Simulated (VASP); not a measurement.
# K2S (Immm) in VASP: single point with HSE06

Aim: the single point of K2S with HSE06.

All numbers are computed with VASP 6.6.1; they aren't measurements. Logs are shortened: lines on timing, memory, paths and dates and some standing lists are left out, and cuts for length are marked.

## Step 1: The cell of the first run

It takes space group Immm (No. 71, orthorhombic). Conventional cell: a = 5.184 Å, b = 5.289 Å, c = 7.406 Å, α = 90.00°, β = 90.00°, γ = 90.00°. S (site symmetry mmm) has 8 K at 3.19 to 3.22 Å within 4.2 Å. Within 4.2 Å of K (site symmetry mm2) lie 4 S at 3.19 to 3.22 Å and 6 K at 3.68 to 3.73 Å.

## Step 2: Single point, HSE06 (shear xy strain -2.0%)

The input, POSCAR:

```
K2S
1.0
   -0.0370275685      3.7027568457      3.7027568457
    3.7027568457     -0.0370275685      3.7027568457
    3.6657292772      3.6657292772      0.0000000000
S K
1 2
Direct
    0.0000000000      0.0000000000      0.0000000000
    0.2518297169      0.2518297169      0.2481702831
    0.7481702831      0.7481702831      0.7518297169
```

The input, INCAR.step1:

```
SYSTEM = K2S
PREC     = Accurate       ! precision mode
ENCUT    = 400            ! plane-wave cutoff, eV
EDIFF    = 1E-5           ! SCF threshold, eV
ISMEAR   = 0              ! smearing method
SIGMA    = 0.01           ! smearing width, eV
LREAL    = .False.        ! projectors in reciprocal space
LASPH    = .True.         ! aspherical terms in the spheres
NELM     = 120            ! most SCF steps
ALGO     = Normal         ! electronic algorithm
ISIF     = 2              ! what is computed and relaxed
LWAVE    = .True.         ! write WAVECAR
NBANDS   = 19             ! bands
GGA      = PE             ! functional
GGA_COMPAT= .False.
```

The input, INCAR.step2:

```
SYSTEM = K2S
PREC     = Accurate       ! precision mode
ENCUT    = 400            ! plane-wave cutoff, eV
EDIFF    = 1E-6           ! SCF threshold, eV
ISMEAR   = 0              ! smearing method
SIGMA    = 0.01           ! smearing width, eV
LREAL    = .False.        ! projectors in reciprocal space
LASPH    = .True.         ! aspherical terms in the spheres
NELM     = 120            ! most SCF steps
ALGO     = Normal         ! electronic algorithm
ISIF     = 2              ! what is computed and relaxed
LWAVE    = .False.        ! write WAVECAR
LCHARG   = .True.         ! write CHGCAR
GGA      = PE             ! functional
LHFCALC  = .True.         ! exact exchange
HFSCREEN = 0.2079         ! screening, 1/A
PRECFOCK = Normal       
LELF     = .True.         ! ELF
LVHAR    = .True.       
NBANDS   = 19             ! bands
ISTART   = 1            
GGA_COMPAT= .False.
```

The input, KPOINTS:

```
Automatic mesh
0
Gamma
  4 4 4
  0 0 0
```

Potentials or basis: VASP PAW PBE potentials, release 64 (S, K_sv).

Started as:

```
> cat potpaw_PBE.64/S/POTCAR potpaw_PBE.64/K_sv/POTCAR > POTCAR
> cp INCAR.step1 INCAR
> mpirun -np 1 vasp_std > vasp.out
> cp INCAR.step2 INCAR
> mpirun -np 1 vasp_std > vasp.out
```

OUTCAR:

```text
SYSTEM = K2S
   PREC = Accurate
   ENCUT = 400
   EDIFF = 1E-6
   ISMEAR = 0
   LREAL = .False.
   LASPH = .True.
   NELM = 120
   ISIF = 2
   GGA = PE
   LHFCALC = .True.
   HFSCREEN = 0.2079
   PRECFOCK = Normal
   ISTART = 1

 ion  position               nearest neighbor table
   1  0.000  0.000  0.000-   3 3.19   2 3.19   3 3.19   2 3.19   3 3.22   3 3.22   2 3.22   2 3.22

   2  0.252  0.252  0.248-   1 3.19   1 3.19   1 3.22   1 3.22   3 3.68   3 3.70   3 3.70   3 3.70
                             3 3.70   3 3.73
   3  0.748  0.748  0.752-   1 3.19   1 3.19   1 3.22   1 3.22   2 3.68   2 3.70   2 3.70   2 3.70
                             2 3.70   2 3.73

  LATTYP: Found a body centered orthorhombic cell.
 ALAT       =     5.1841240598
 B/A-ratio  =     1.0202020202
 C/A-ratio  =     1.4284985479

  Lattice vectors:

 A1 = (   0.0370275685,  -3.7027568457,  -3.7027568457)
 A2 = (  -0.0370275685,   3.7027568457,  -3.7027568457)
 A3 = (   3.7027568457,  -0.0370275685,   3.7027568457)

Analysis of symmetry for initial positions (statically):
=====================================================================
 Subroutine PRICEL returns:
 Original cell was already a primitive cell.

 Routine SETGRP: Setting up the symmetry group for a
 body centered orthorhombic supercell.

 Subroutine GETGRP returns: Found  8 space group operations
 (whereof  8 operations were pure point group operations)
 out of a pool of  8 trial point group operations.

The static configuration has the point symmetry D_2h.

Analysis of symmetry for dynamics (positions and initial velocities):
=====================================================================
 Subroutine PRICEL returns:
 Original cell was already a primitive cell.

 Routine SETGRP: Setting up the symmetry group for a
 body centered orthorhombic supercell.

 Subroutine GETGRP returns: Found  8 space group operations
 (whereof  8 operations were pure point group operations)
 out of a pool of  8 trial point group operations.

The dynamic configuration has the point symmetry D_2h.

 Subroutine INISYM returns: Found  8 space group operations
 (whereof  8 operations are pure point group operations),
 and found     1 'primitive' translations

----------------------------------------------------------------------------------------

                                     Primitive cell

  volume of cell :     101.5225

  direct lattice vectors                    reciprocal lattice vectors
    -0.037027568  3.702756846  3.702756846    -0.133697546  0.133697546  0.135034522
     3.702756846 -0.037027568  3.702756846     0.133697546 -0.133697546  0.135034522
     3.665729277  3.665729277  0.000000000     0.136398507  0.136398507 -0.135034522

  length of vectors
     5.236619860  5.236619860  5.184124060     0.232345411  0.232345411  0.235464281

  position of ions in fractional coordinates (direct lattice)
     0.000000000  0.000000000  0.000000000
     0.251829717  0.251829717  0.248170283
     0.748170283  0.748170283  0.751829717

  ion indices of the primitive-cell ions
   primitive index   ion index
                 1           1
                 2           2
                 3           3

----------------------------------------------------------------------------------------

 KPOINTS: Automatic mesh

Automatic generation of k-mesh.
 Grid dimensions read from file:
 generate k-points for:    4    4    4

 Generating k-lattice:

  Cartesian coordinates                     Fractional coordinates (reciprocal lattice)
    -0.033424387  0.033424387  0.033758630     0.250000000 -0.000000000  0.000000000
     0.033424387 -0.033424387  0.033758630    -0.000000000  0.250000000  0.000000000
     0.034099627  0.034099627 -0.033758630    -0.000000000 -0.000000000  0.250000000

  Length of vectors
     0.058086353  0.058086353  0.058866070

  Shift w.r.t. Gamma in fractional coordinates (k-lattice)
     0.000000000  0.000000000  0.000000000

 Subroutine IBZKPT returns following result:
 ===========================================

 Found     18 irreducible k-points:

 Following reciprocal coordinates:
            Coordinates               Weight
  0.000000  0.000000  0.000000      1.000000
  0.250000  0.000000  0.000000      4.000000
  0.500000  0.000000  0.000000      2.000000
  0.250000  0.250000  0.000000      2.000000
  0.500000  0.250000  0.000000      4.000000
 -0.250000  0.250000  0.000000      2.000000
[... 10 lines left out ...]
  0.250000  0.250000  0.500000      2.000000
 -0.250000  0.250000  0.500000      2.000000
   k-points           NKPTS =     18   k-points in BZ     NKDIM =     64   number of bands    NBANDS=     19
   number of dos      NEDOS =    301   number of ions     NIONS =      3
   total plane-waves  NPLWV =  46656
   dimension x,y,z NGX =    36 NGY =   36 NGZ =   36
   dimension x,y,z NGXF=    72 NGYF=   72 NGZF=   72
   ions per type =               1   2
   NGX,Y,Z   is equivalent  to a cutoff of  11.43, 11.43, 11.54 a.u.
   NGXF,Y,Z  is equivalent  to a cutoff of  22.86, 22.86, 23.09 a.u.
 SYSTEM =  K2S
   PREC   = accura    normal or accurate (medium, high low for compatibility)
   ISTART =      1    job   : 0-new  1-cont  2-samecut
   ICHARG =      0    charge: 1-file 2-atom 10-const
   ISPIN  =      1    spin polarized calculation?
   LNONCOLLINEAR =      F non collinear calculations
   LSORBIT =      F    spin-orbit coupling
   LASPH  =      T    aspherical Exc in radial PAW
   ENCUT  =  400.0 eV  29.40 Ry    5.42 a.u.   8.54  8.54  8.45*2*pi/ulx,y,z
   NELM   =    120;   NELMIN=  2; NELMDL=  0     # of ELM steps
   EDIFF  = 0.1E-05   stopping-criterion for ELM
   LREAL  =      F    real-space projection
   EDIFFG = 0.1E-04   stopping-criterion for IOM
   NSW    =      0    number of steps for IOM
   IBRION =     -1    ionic relax: 0-MD 1-quasi-New 2-CG
   NFREE  =      0    steps in history (QN), initial steepest desc. (CG)
   ISIF   =      2    stress and relaxation
   ISYM   =      3    0-nonsym 1-usesym 2-fastsym
   POTIM  = 0.5000    time-step for ionic-motion
   TEBEG  =    0.0;   TEEND  =   0.0 temperature during run
   PSTRESS=    0.0 pullay stress
   NELECT =      24.0000    total number of electrons
   NUPDOWN=      -1.0000    fix difference up-down
   EMIN   =  10.00;   EMAX   =-10.00  energy-range for DOS
   EFERMI =   0.00;   METHOD = LEGACY
   ISMEAR =     0;   SIGMA  =   0.01  broadening in eV -4-tet -1-fermi 0-gaus
   EFERMI_NEDOS =   21; number of points for ismear=-14 and -15
   IALGO  =     38    algorithm
   IMIX   =      1    mixing-type and parameters
     AMIX     =   0.40;   BMIX     =  1.00
     AMIX_MAG =   1.60;   BMIX_MAG =  1.00
  volume/ion in A,a.u.               =      33.84       228.37
  Fermi-wavevector in a.u.,A,eV,Ry     =   1.012258  1.912890 13.941429  1.024666
  Thomas-Fermi vector in A             =   2.145357
   LORBIT       =      0    0 simple, 1 ext, 2 COOP (PROOUT), +10 PAW based schemes
   GGA     = PE    functional components
   LHFCALC =     T    Hartree Fock is set to
   PRECFOCK=normal    Normal, Fast or Accurate (Low or Medium for compatibility)
   ENCUT4O =  -1.0   cutoff for four orbital integrals eV
   NKREDX  =     1    reduce k-point grid by
   NKREDY  =     1    reduce k-point grid by
   NKREDZ  =     1    reduce k-point grid by
   AEXX    =    0.2500 exact exchange contribution
   HFSCREEN=    0.2079 screening length (either q_TF or 0.3 A-1)
   HFSCREENC=   0.2079 screening length for correlation (either q_TF or 0.3 A-1)
   ENCUTFOCK=  -1.0 apply spherical cutoff to Coloumb kernel
   IVDW    =     0    specifies the selected vdW correction
   LEPSILON=     F    determine dielectric tensor
   LRPA    =     F    only Hartree local field effects (RPA)
 non-spin polarized calculation
 Gauss-broadening in eV      SIGMA  =   0.01
  energy-cutoff  :      400.00
  volume of cell :      101.52
 maximum number of plane-waves:      1860
 NGX is ok and might be reduce to    36
  NGX = 28; NGY = 28; NGZ = 28

 number of electron      23.9999998 magnetization

 Free energy of the ion-electron system (eV)
  ---------------------------------------------------
  ext. energy  EPLUGINS =         0.00000000
  ---------------------------------------------------
  free energy    TOTEN  =       -10.84433973 eV

  energy without entropy =      -10.84433973  energy(sigma->0) =      -10.84433973

 E-fermi :  -0.8831     XC(G=0):  -6.1554

 val. band max:       -1.0248788124   @ k =   0.5000   0.5000   0.0000
 cond. band min:       2.2626085139   @ k =   0.0000   0.0000   0.0000
 fundamental gap:      3.2874873263
 Fermi energy:        -0.8830647397

 k-point     1 :       0.0000    0.0000    0.0000
  band No.  band energies     occupation
      1     -32.6185      2.00000
      2     -32.5336      2.00000
      3     -14.8595      2.00000
      4     -14.8557      2.00000
      5     -14.8504      2.00000
      6     -14.6167      2.00000
[... 11 lines left out ...]
     18       7.7610      0.00000
     19       8.4677      0.00000

 k-point     2 :       0.2500    0.0000    0.0000
  band No.  band energies     occupation
      1     -32.6055      2.00000
      2     -32.5455      2.00000
      3     -14.8516      2.00000
      4     -14.8260      2.00000
      5     -14.8206      2.00000
      6     -14.7019      2.00000
[... 11 lines left out ...]
     18       7.9703      0.00000
     19       7.9955      0.00000

 k-point     3 :       0.5000    0.0000    0.0000
  band No.  band energies     occupation
      1     -32.5761      2.00000
      2     -32.5738      2.00000
      3     -14.8651      2.00000
      4     -14.7669      2.00000
      5     -14.7550      2.00000
      6     -14.7475      2.00000
[... 11 lines left out ...]
     18       7.9097      0.00000
     19       8.0563      0.00000

 k-point     4 :       0.2500    0.2500    0.0000
  band No.  band energies     occupation
      1     -32.6035      2.00000
      2     -32.5470      2.00000
      3     -14.8938      2.00000
      4     -14.8842      2.00000
      5     -14.8623      2.00000
      6     -14.7017      2.00000
[... 275 lines left out ...]
     18       7.8167      0.00000
     19       8.0288      0.00000

 k-point    17 :       0.2500    0.2500    0.5000
  band No.  band energies     occupation
      1     -32.5890      2.00000
      2     -32.5607      2.00000
      3     -14.9630      2.00000
      4     -14.8308      2.00000
      5     -14.7705      2.00000
      6     -14.7384      2.00000
[... 11 lines left out ...]
     18       7.4420      0.00000
     19       8.4139      0.00000

 k-point    18 :      -0.2500    0.2500    0.5000
  band No.  band energies     occupation
      1     -32.5756      2.00000
      2     -32.5733      2.00000
      3     -15.0611      2.00000
      4     -14.9491      2.00000
      5     -14.7619      2.00000
      6     -14.7426      2.00000
[... 11 lines left out ...]
     18       7.6548      0.00000
     19       8.1201      0.00000

------------------------ aborting loop because EDIFF is reached ----------------------------------------

  FORCE on cell =-STRESS in cart. coord.  units (eV):
  Direction    XX          YY          ZZ          XY          YZ          ZX
  --------------------------------------------------------------------------------------
  -------------------------------------------------------------------------------------
  Total        0.1284568      0.1284568      0.1293542      0.1134894      0.0000000      0.0000000
  in kB        2.0272422      2.0272422      2.0414045      1.7910336      0.0000000      0.0000000
  external PRESSURE =       2.0319630 kB  Pullay stress =       0.0000000 kB

 VOLUME and BASIS-vectors are now :
 -----------------------------------------------------------------------------
  energy-cutoff  :      400.00
  volume of cell :      101.52
      direct lattice vectors                 reciprocal lattice vectors
    -0.037027568  3.702756846  3.702756846    -0.133697546  0.133697546  0.135034522
     3.702756846 -0.037027568  3.702756846     0.133697546 -0.133697546  0.135034522
     3.665729277  3.665729277  0.000000000     0.136398507  0.136398507 -0.135034522

 POSITION                                       TOTAL-FORCE (eV/Angst)
 -----------------------------------------------------------------------------------
      0.00000      0.00000      0.00000         0.000000      0.000000      0.000000
      1.83286      1.83286      1.86493        -0.000000     -0.000000     -0.003661
      5.49859      5.49859      5.54059         0.000000      0.000000      0.003661
 -----------------------------------------------------------------------------------
    total drift:                               -0.000001     -0.000000     -0.000007

  FREE ENERGIE OF THE ION-ELECTRON SYSTEM (eV)
  ---------------------------------------------------
  free  energy   TOTEN  =       -10.8443397322 eV

  energy  without entropy=      -10.8443397322  energy(sigma->0) =      -10.84433973
```

Wall time 33 min (1 thread of Intel Xeon Platinum 8259CL at 2.50GHz (Skylake/Cascade Lake), shared host); peak memory 0.33 GiB.

Results:

- Free energy: -10.8443 eV
- Pressure: 0.2 GPa
- Largest force: 0.004 eV/Å
- Band gap on the k mesh: 3.29 eV, indirect (least direct gap 3.47 eV)

Forces on the atoms (eV/Å):
```
S    0.000  0.000  0.000
K    0.000  0.000 -0.004
K    0.000  0.000  0.004
```

Caveat: the cell differs from its parent crystal (shear xy strain -2.0%); the PAW data sets were made with another functional, which shifts forces and pressure a little. A k mesh can miss the band edges.
